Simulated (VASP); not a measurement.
# HgTe (P3_121) in VASP: single point with PBEsol

Aim: the single point of HgTe with PBEsol.

Everything below comes from runs of VASP 6.6.1. Logs are shortened: lines on timing, memory, paths and dates and some standing lists are left out, and cuts for length are marked.

### 1 The cell of the first run

Symmetry: P3_121, No. 152, trigonal system. Conventional cell: a = 4.655 Å, b = 4.655 Å, c = 10.423 Å, α = 90.00°, β = 90.00°, γ = 120.00°. Within 3.7 Å of Hg (site symmetry 2) lie 6 Te at 2.72 to 3.69 Å. Within 3.7 Å of Te (site symmetry 2) lie 6 Hg at 2.72 to 3.69 Å.

### 2 Single point, PBEsol

Input file INCAR:

```
SYSTEM = HgTe
  ALGO = Normal
  EDIFF = 1E-6
  ENCUT = 500
  GGA = PS
  GGA_COMPAT = .FALSE.
  ISIF = 2
  ISMEAR = 0
  LASPH = .TRUE.
  LCHARG = .FALSE.
  LREAL = .FALSE.
  LWAVE = .FALSE.
  NBANDS = 36
  NELM = 120
  PREC = Accurate
  SIGMA = 0.05
```

Input file KPOINTS:

```
k-points
0
G
  6 6 4
  0 0 0
```

Input file POSCAR:

```
HgTe
1.0
    4.6554375016      0.0000000000      0.0000000000
   -2.3277187508      4.0317271421      0.0000000000
    0.0000000000      0.0000000000     10.4231886400
Hg Te
3 3
Direct
    0.3161415300      0.3161415300      0.0000000000
    0.0000000000      0.6838584700      0.6666666667
    0.6838584700      0.0000000000      0.3333333333
    0.4855709500      0.4855709500      0.5000000000
    0.0000000000      0.5144290500      0.1666666667
    0.5144290500      0.0000000000      0.8333333333
```

Potentials or basis: VASP PAW PBE potentials, release 64 (Hg, Te).

Started as:

```sh
$ cat potpaw_PBE.64/Hg/POTCAR potpaw_PBE.64/Te/POTCAR > POTCAR
$ mpirun -np 1 vasp_std > vasp.out
```

OUTCAR:

```text
SYSTEM = HgTe
   EDIFF = 1E-6
   ENCUT = 500
   GGA = PS
   ISIF = 2
   ISMEAR = 0
   LASPH = .TRUE.
   LREAL = .FALSE.
   NELM = 120
   PREC = Accurate

 ion  position               nearest neighbor table
   1  0.316  0.316  0.000-   6 2.72   5 2.72   6 3.33   5 3.33   5 3.69   6 3.69
   2  0.000  0.684  0.667-   6 2.72   4 2.72   6 3.33   4 3.33   6 3.69   4 3.69
   3  0.684  0.000  0.333-   5 2.72   4 2.72   5 3.33   4 3.33   5 3.69   4 3.69
   4  0.486  0.486  0.500-   3 2.72   2 2.72   3 3.33   2 3.33   2 3.69   3 3.69
   5  0.000  0.514  0.167-   3 2.72   1 2.72   3 3.33   1 3.33   3 3.69   1 3.69
   6  0.514  0.000  0.833-   2 2.72   1 2.72   2 3.33   1 3.33   2 3.69   1 3.69

  LATTYP: Found a hexagonal cell.
 ALAT       =     4.6554375016
 C/A-ratio  =     2.2389278422

  Lattice vectors:

 A1 = (   4.6554375016,   0.0000000000,   0.0000000000)
 A2 = (  -2.3277187508,   4.0317271421,   0.0000000000)
 A3 = (   0.0000000000,   0.0000000000,  10.4231886400)

Analysis of symmetry for initial positions (statically):
=====================================================================
 Subroutine PRICEL returns:
 Original cell was already a primitive cell.

 Routine SETGRP: Setting up the symmetry group for a
 hexagonal supercell.

 Subroutine GETGRP returns: Found  6 space group operations
 (whereof  2 operations were pure point group operations)
 out of a pool of 24 trial point group operations.

The static configuration has the point symmetry C_2 .
 The point group associated with its full space group is D_3 .

Analysis of symmetry for dynamics (positions and initial velocities):
=====================================================================
 Subroutine PRICEL returns:
 Original cell was already a primitive cell.

 Routine SETGRP: Setting up the symmetry group for a
 hexagonal supercell.

 Subroutine GETGRP returns: Found  6 space group operations
 (whereof  2 operations were pure point group operations)
 out of a pool of 24 trial point group operations.

The dynamic configuration has the point symmetry C_2 .
 The point group associated with its full space group is D_3 .

 Subroutine INISYM returns: Found  6 space group operations
 (whereof  2 operations are pure point group operations),
[... 101 lines left out ...]
   ENCUT  =  500.0 eV  36.75 Ry    6.06 a.u.   8.49  8.49 19.00*2*pi/ulx,y,z
   NELM   =    120;   NELMIN=  2; NELMDL= -5     # of ELM steps
   EDIFF  = 0.1E-05   stopping-criterion for ELM
   LREAL  =      F    real-space projection
   EDIFFG = 0.1E-04   stopping-criterion for IOM
   NSW    =      0    number of steps for IOM
   IBRION =     -1    ionic relax: 0-MD 1-quasi-New 2-CG
   NFREE  =      0    steps in history (QN), initial steepest desc. (CG)
   ISIF   =      2    stress and relaxation
   ISYM   =      2    0-nonsym 1-usesym 2-fastsym
   POTIM  = 0.5000    time-step for ionic-motion
   TEBEG  =    0.0;   TEEND  =   0.0 temperature during run
   PSTRESS=    0.0 pullay stress
   NELECT =      54.0000    total number of electrons
   NUPDOWN=      -1.0000    fix difference up-down
   EMIN   =  10.00;   EMAX   =-10.00  energy-range for DOS
   EFERMI =   0.00;   METHOD = LEGACY
   ISMEAR =     0;   SIGMA  =   0.05  broadening in eV -4-tet -1-fermi 0-gaus
   EFERMI_NEDOS =   21; number of points for ismear=-14 and -15
   IALGO  =     38    algorithm
   IMIX   =      4    mixing-type and parameters
     AMIX     =   0.40;   BMIX     =  1.00
     AMIX_MAG =   1.60;   BMIX_MAG =  1.00
  volume/ion in A,a.u.               =      32.61       220.04
  Fermi-wavevector in a.u.,A,eV,Ry     =   1.065914  2.014285 15.458556  1.136172
  Thomas-Fermi vector in A             =   2.201481
   LORBIT       =      0    0 simple, 1 ext, 2 COOP (PROOUT), +10 PAW based schemes
   GGA     = PS    functional components
   LHFCALC =     F    Hartree Fock is set to
   AEXX    =    0.0000 exact exchange contribution
   IVDW    =     0    specifies the selected vdW correction
   LEPSILON=     F    determine dielectric tensor
   LRPA    =     F    only Hartree local field effects (RPA)
 non-spin polarized calculation
 Gauss-broadening in eV      SIGMA  =   0.05
  energy-cutoff  :      500.00
  volume of cell :      195.64
 maximum number of plane-waves:      5018
 NGX is ok and might be reduce to    36
   NGX = 17   NGY = 17   NGZ = 39

 number of electron      53.9999996 magnetization

 Free energy of the ion-electron system (eV)
  ---------------------------------------------------
  ext. energy  EPLUGINS =         0.00000000
  ---------------------------------------------------
  free energy    TOTEN  =       -12.77150560 eV

  energy without entropy =      -12.77150560  energy(sigma->0) =      -12.77150560

 E-fermi :   3.3107     XC(G=0):  -9.2878

 val. band max:        3.1010248849   @ k =   0.0000   0.0000   0.5000
 cond. band min:       3.6928311932   @ k =   0.0000   0.0000   0.0000
 fundamental gap:      0.5918063083
 Fermi energy:         3.3106574042

 k-point     1 :       0.0000    0.0000    0.0000
  band No.  band energies     occupation
      1      -8.8068      2.00000
      2      -7.9579      2.00000
      3      -7.9579      2.00000
      4      -4.1731      2.00000
      5      -4.1731      2.00000
      6      -3.9003      2.00000
[... 925 lines left out ...]
     35       8.9602      0.00000
     36       8.9602      0.00000

------------------------ aborting loop because EDIFF is reached ----------------------------------------

  FORCE on cell =-STRESS in cart. coord.  units (eV):
  Direction    XX          YY          ZZ          XY          YZ          ZX
  --------------------------------------------------------------------------------------
  -------------------------------------------------------------------------------------
  Total       -1.7832971     -1.7832971     -2.1659474     -0.0000000     -0.0000000      0.0000000
  in kB      -14.6043440    -14.6043440    -17.7380657     -0.0000000     -0.0000000      0.0000000
  external PRESSURE =     -15.6489179 kB  Pullay stress =       0.0000000 kB

 VOLUME and BASIS-vectors are now :
 -----------------------------------------------------------------------------
  energy-cutoff  :      500.00
  volume of cell :      195.64
      direct lattice vectors                 reciprocal lattice vectors
     4.655437502  0.000000000  0.000000000     0.214802583  0.124016329  0.000000000
    -2.327718751  4.031727142  0.000000000     0.000000000  0.248032658  0.000000000
     0.000000000  0.000000000 10.423188640     0.000000000  0.000000000  0.095939931

 POSITION                                       TOTAL-FORCE (eV/Angst)
 -----------------------------------------------------------------------------------
      0.73589      1.27460      0.00000         0.019662      0.034056      0.000000
     -1.59183      2.75713      6.94879         0.019662     -0.034056      0.000000
      3.18366      0.00000      3.47440        -0.039324     -0.000000     -0.000000
      1.13027      1.95769      5.21159        -0.014150     -0.024508      0.000000
     -1.19745      2.07404      1.73720        -0.014150      0.024508      0.000000
      2.39489      0.00000      8.68599         0.028300     -0.000000      0.000000
 -----------------------------------------------------------------------------------
    total drift:                                0.000002      0.000003      0.000000

  FREE ENERGIE OF THE ION-ELECTRON SYSTEM (eV)
  ---------------------------------------------------
  free  energy   TOTEN  =       -12.7715056041 eV

  energy  without entropy=      -12.7715056041  energy(sigma->0) =      -12.77150560
```

Run time: 2.8 min. Hardware: 1 thread of Intel Xeon 8481C, shared host; peak memory 0.38 GiB.

What came out:

```
Free energy            : -12.7715 eV
Pressure               : -1.6 GPa
Largest force          : 0.039 eV/Å
Band gap on the k mesh : 0.59 eV (least direct gap 0.77 eV)
```

Forces in eV/Å, atoms in the order of the input:
```
Hg   0.020  0.034  0.000
Hg   0.020 -0.034  0.000
Hg  -0.039  0.000  0.000
Te  -0.014 -0.025  0.000
Te  -0.014  0.025  0.000
Te   0.028  0.000  0.000
```

Stress tensor (GPa, compression positive):
```
-1.46  0.00  0.00
 0.00 -1.46  0.00
 0.00  0.00 -1.77
```

Caveat: the PAW data sets were made with another functional, which shifts forces and pressure a little; spin-orbit coupling is left out, which moves the levels of the heavy elements. A k mesh can miss the band edges.
